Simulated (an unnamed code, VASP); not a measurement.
# One calculation of NaI, two programs

```
CELL_PARAMETERS angstrom
5.39232 0.00000 0.00000
-2.69616 4.66988 0.00000
0.00000 0.00000 6.39663
ATOMIC_POSITIONS crystal
Na 0.66667 0.33333 0.93744
Na 0.33333 0.66667 0.43744
I 0.66667 0.33333 0.43756
I 0.33333 0.66667 0.93756
```

Alike in both runs: task relaxation of cell and atoms; functional PBEsol; k mesh 6 × 6 × 4; occupations gaussian, width 0.02 eV; no spin polarisation.

|  | VASP | unnamed code |
| --- | --- | --- |
| version | VASP 6.6.1 | unnamed code |
| potentials or method | VASP PAW PBE potentials, release 64 (Na_pv, I), cutoff 600 eV | scalar-relativistic, plane waves, PAW |
| valence electrons in the cell | 28 | 52 |

The unnamed code gave:

* gap on the k mesh at the Fermi level, each at its own relaxed structure (eV): 3.51
* relaxed volume (Å³/atom): 40.27
* relaxed cell length with the largest relative difference (Å): 5.392

Q: Estimate VASP's values.

A: gap on the k mesh at the Fermi level, each at its own relaxed structure (eV): 3.50; relaxed volume (Å³/atom): 40.32; relaxed cell length with the largest relative difference (Å): 5.395.

VASP's potentials were made for PBE, not for PBEsol. VASP's potentials hold 28 valence electrons a cell and the unnamed code's 52, so a difference there can come from the potentials and not from the codes.

Spin-orbit coupling is off throughout.

How long it took:

|  | VASP | unnamed code |
| --- | --- | --- |
| wall time | not given | 18 s |
| run on | 1 core | 1 thread |
| processor | Intel Xeon Platinum 8259CL (Skylake/Cascade Lake) | Arm Neoverse V1 |
| launch command | `mpirun -np 1 vasp_std > vasp.out` | `dft run input.yaml --threads 1 --pin off --max-ram 2560MiB --backend cpu --events-out ev --progress --plain --runs-dir out` |

Each time is that of a single run on a shared host, so it is rough. The unnamed code's time covers its whole relaxation, of 2 steps. The unnamed code was a development build. These times show the scale of the cost.
